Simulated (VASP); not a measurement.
Write the native input for VASP 6.6.1 that does the following.

```yaml
Task: single point
Functional: PBEsol
Potentials_or_basis: VASP PAW PBE potentials, release 64 (Al, As)
Cutoff: 500 eV
k_mesh: 2 × 2 × 2
Occupations: gaussian, width 0.01 eV
Spin: no spin polarisation
Dipole_correction: no
Further_INCAR_settings: ALGO = Normal; EDIFF = 1e-06; NBANDS = 11
```

The structure of AlAs lies in POSCAR:

```
AlAs
1.0
    0.0000000000      2.8389251756      2.8389251756
    2.8389251756      0.0000000000      2.8389251756
    2.8389251756      2.8389251756      0.0000000000
Al As
1 1
Direct
    0.0000000000      0.0000000000      0.0000000000
    0.2500000000      0.2500000000      0.2500000000
```

These files were run (other wordings do the same):

INCAR

```
PREC     = Accurate       # precision mode
ENCUT    = 500            # plane-wave cutoff, eV
EDIFF    = 1E-6           # SCF threshold, eV
ISMEAR   = 0              # smearing method
SIGMA    = 0.01           # smearing width, eV
LREAL    = False          # projectors in reciprocal space
LASPH    = True           # aspherical terms in the spheres
NELM     = 120            # most SCF steps
ALGO     = Normal         # electronic algorithm
ISIF     = 2              # what is computed and relaxed
LWAVE    = False          # write WAVECAR
LCHARG   = False          # write CHGCAR
GGA      = PS             # functional
NBANDS   = 11             # bands
GGA_COMPAT= False
```

KPOINTS

```
Automatic mesh
0
Gamma
  2 2 2
```

Potentials or basis: VASP PAW PBE potentials, release 64 (Al, As).

The run is started by

```sh
$ cat potpaw_PBE.64/Al/POTCAR potpaw_PBE.64/As/POTCAR > POTCAR
$ mpirun -np 1 vasp_std > vasp.out
```

It gave:

| Property | Result |
| --- | --- |
| Pressure | 5.3 GPa |
| Band gap on the k mesh | 1.11 eV, indirect (least direct gap 1.84 eV) |

Caveat: the k points lie up to 0.96 Å⁻¹ apart; the PAW data sets were made with another functional, which shifts forces and pressure a little.

Wall time 4.6 s on 1 thread of Intel Xeon 6975P-C, on a shared host, peak memory 0.16 GiB.
